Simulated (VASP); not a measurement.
Wanted: the native input for a VASP 6.6.1 run.

```yaml
Task: single point
Functional: PBE
Potentials_or_basis: VASP PAW PBE potentials, release 64 (H)
Cutoff: 520 eV
k_mesh: 1 × 1 × 1
Occupations: fermi-dirac, width 0.002 eV
Spin: no spin polarisation
Dipole_correction: no
Further_INCAR_settings: LREAL = Auto; ALGO = Normal; EDIFF = 1e-06; NBANDS = 30
```

The structure of H lies in POSCAR:

```
H
1.0
    6.6038540000      0.0000000000      0.0000000000
    0.0000000000      6.6038540000      0.0000000000
    0.0000000000      0.0000000000      6.6038540000
H
24
Direct
    0.8633140587      0.7635389880      0.8645709006
    0.9754304078      0.7672035148      0.8378137978
    0.3431783925      0.7926432050      0.9718415943
    0.3040194408      0.7397801344      1.0635153351
    1.0792940001      0.4540530424      0.6764837624
    1.1694080457      0.4998747701      0.7369030266
    0.8881934701      0.1132520495      0.9577740513
    0.8635714842      0.1892682667      0.8594981052
    0.3872132848      1.1450586279      0.0465940040
    0.3347893518      1.2259205004      0.1095723800
    0.5943499054      0.4471479836      0.0099638787
    0.6882041911      0.4804618636     -0.0326476024
    0.4541438984      0.5749067136      0.6376730921
    0.5203930917      0.6319643045      0.7072536734
   -0.0500162481      0.4471782689      0.2234604217
   -0.0180803513      0.3683152293      0.1431436855
    0.5010407559      1.0188293079      0.7131896011
    0.4936208463      1.0710866715      0.6067971824
    0.7670823734      0.8826361092      0.2908301728
    0.6769683279      0.8641771911      0.3573973622
    1.0464646856      0.0046488005      0.6046469228
    1.0730097909      0.0309970511      0.5013587520
    0.5540703959      0.3445260904      0.3797025192
    0.5233307702      0.4618212335      0.3861684404
```

One way to write it, as run:

INCAR

```
ALGO = Normal ; EDIFF = 1E-6
ENCUT = 520 ; GGA = PE
ISIF = 2 ; ISMEAR = -1
LASPH = T ; LCHARG = F
LREAL = Auto ; LWAVE = F
NBANDS = 30 ; NELM = 80
PREC = Accurate ; SIGMA = 0.002
```

KPOINTS

```
k-points
0
Gamma
  1 1 1
```

Potentials or basis: VASP PAW PBE potentials, release 64 (H).

Launch:

```console
$ cat potpaw_PBE.64/H/POTCAR > POTCAR
$ mpirun -np 1 vasp_gam > vasp.out
```

Results of the run:

```yaml
Pressure: 0.1 GPa
Largest_force: 2.367 eV/Å
Band_gap_on_the_k_mesh: 8.49 eV
```

Caveat: the k points lie up to 0.95 Å⁻¹ apart.

Run time: 20 s on 1 thread of AMD EPYC 7R43 64-Core Processor (Zen 3) (shared host), peak memory 0.27 GiB.
